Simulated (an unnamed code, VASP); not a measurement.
**InAs: VASP beside the unnamed code**

INCAR

```
PREC = Accurate
ENCUT = 500
EDIFF = 1E-6
ISMEAR = 0
SIGMA = 0.02
LREAL = False
LASPH = True
NELM = 200
ALGO = Normal
ISIF = 2
LWAVE = False
LCHARG = True
MAGMOM = 0 0 0 0 0 0
LORBIT = 11
LSORBIT = True
GGA_COMPAT = False
LORBMOM = True
GGA = PS
LVHAR = True
NBANDS = 30
```

File KPOINTS:

```
Automatic mesh
0
Gamma
  12 12 12
```

The input POSCAR:

```
InAs
1.0
    0.0000000000      2.9244673460      2.9244673460
    2.9244673460      0.0000000000      2.9244673460
    2.9244673460      2.9244673460      0.0000000000
In As
1 1
Direct
    0.0000000000      0.0000000000      0.0000000000
    0.2500000000      0.2500000000      0.2500000000
```

Input for the unnamed code:

```yaml
crystal:
  lattice:
    - [0.0, 2.924467346, 2.924467346]
    - [2.924467346, 0.0, 2.924467346]
    - [2.924467346, 2.924467346, 0.0]
  atoms:
    - { symbol: In, position: [0.0, 0.0, 0.0] }
    - { symbol: As, position: [0.25, 0.25, 0.25] }
scf:
  occupations: { method: gaussian, width: 0.02 }
output:
  forces: true
  stress: true
  eigenvalues: true
hamiltonian:
  xc: pbesol
magnetization:
  noncollinear: true
  spin_orbit: true
basis:
  ecutwfc: 500
kpoints:
  mp_grid: { grid: [12, 12, 12] }
```

Alike in both runs: task single point; functional PBEsol; k mesh 12 × 12 × 12; occupations gaussian, width 0.02 eV; non-collinear spin, spin-orbit coupling.

|  | VASP | unnamed code |
| --- | --- | --- |
| version | VASP 6.6.1 | unnamed code |
| potentials or method | VASP PAW PBE potentials, release 64 (In_d, As) | plane waves, PAW |
| plane-wave cutoff (eV) | 500 | 500 |
| valence electrons in the cell | 18 | 28 |

The unnamed code gave:

```
pressure (GPa) : 8.7
```

Task: What did VASP give for the same quantities?

Result: Pressure (GPa): 8.9.

VASP's potentials were made for PBE, not for PBEsol. VASP's potentials hold 18 valence electrons a cell and the unnamed code's 28, so a difference there can come from the potentials and not from the codes.

Cost of the runs:

|  | VASP | unnamed code |
| --- | --- | --- |
| wall time | not given | 8.2 s |
| run on | 1 core | 4 threads |
| processor | virtual AMD Turin | Intel Xeon 6975P-C (Granite Rapids) |
| launch command | `mpirun -np 1 vasp_ncl > vasp.out` | `dft run input.yaml --threads 4 --pin off --max-ram 10240MiB --backend cpu --events-out ev --progress --plain --runs-dir out` |

Each time is that of a single run on a host shared with other jobs, which can slow it. A run may also have computed things that aren't shown. The unnamed code was a development build. These times show the scale of the cost.
